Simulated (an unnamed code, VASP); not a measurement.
# Two plane-wave programs on BN

The input INCAR:

```
SYSTEM = BN
ALGO = Normal
EDIFF = 1E-6
ENCUT = 600
GGA_COMPAT = .False.
ISIF = 2
ISMEAR = 0
LASPH = .True.
LCHARG = .True.
LELF = .True.
LREAL = .False.
LVHAR = .True.
LWAVE = .False.
NBANDS = 11
NELM = 120
PREC = Accurate
SIGMA = 0.05
```

Contents of KPOINTS:

```
k-points
0
Gamma
  12 12 12
  0 0 0
```

POSCAR

```
BN
1.0
    0.0000000000      1.6477161677      1.6477161677
    1.6477161677      0.0000000000      1.6477161677
    1.7885409762      1.7885409762     -0.1408248085
B N
1 1
Direct
    0.0000000000      0.0000000000      0.0000000000
    0.7500000000      0.7500000000      0.7500000000
```

Input for the unnamed code:

```yaml
crystal:
  lattice:
    - [0.0, 1.6477161677, 1.6477161677]
    - [1.6477161677, 0.0, 1.6477161677]
    - [1.7885409762, 1.7885409762, -0.1408248085]
  atoms:
    - { symbol: B, position: [0.0, 0.0, 0.0] }
    - { symbol: "N", position: [0.75, 0.75, 0.75] }
basis:
  ecutwfc: 520.0
kpoints:
  mp_grid: { grid: [12, 12, 12] }
hamiltonian:
  xc: lda
  pseudopotentials: { kind: paw, paw: { folder: soft_1 } }
scf:
  occupations: { method: gaussian, width: 0.05 }
output:
  forces: true
  stress: true
  eigenvalues: true
```

Alike in both runs: task single point; functional LDA; k mesh 12 × 12 × 12; occupations gaussian, width 0.05 eV; no spin polarisation.

```csv
,VASP,unnamed code
version,VASP 6.6.1,unnamed code
potentials or method,"VASP PAW LDA potentials, release 64 (B, N)","scalar-relativistic, plane waves, PAW"
plane-wave cutoff (eV),600,520
valence electrons in the cell,8,8
```

|  | VASP | unnamed code | unnamed code less VASP |
| --- | --- | --- | --- |
| gap on the k mesh at the Fermi level (eV) | 3.83 | 3.85 | +0.017 |
| least direct gap on the mesh (eV) | 5.53 | 5.53 | +0.007 |
| rms of the force components (eV/Å) | 0.374 | 0.353 | -0.0212 |

The unnamed code warns that its potentials were made for another functional, while VASP's fit it. LDA's correlation is that of Perdew and Zunger in VASP and of Perdew and Wang (1992) in the unnamed code. Atom by atom the forces differ by 0.021 eV/Å (rms over components).

How long it took:

|  | unnamed code | VASP |
| --- | --- | --- |
| wall time | 4.6 s | not given |
| run on | 1 thread | 1 core |
| processor | Arm Neoverse N1 | AMD EPYC 7R13 |
| launch command | `dft run input.yaml --threads 1 --pin off --max-ram 2048MiB --backend cpu --events-out ev --progress --plain --runs-dir out` | `mpirun -np 1 vasp_std > vasp.out` |

Each run was timed once on a shared host, so it is rough. A run may also have computed things that aren't shown. The unnamed code was a development build. These times show the scale of the cost.
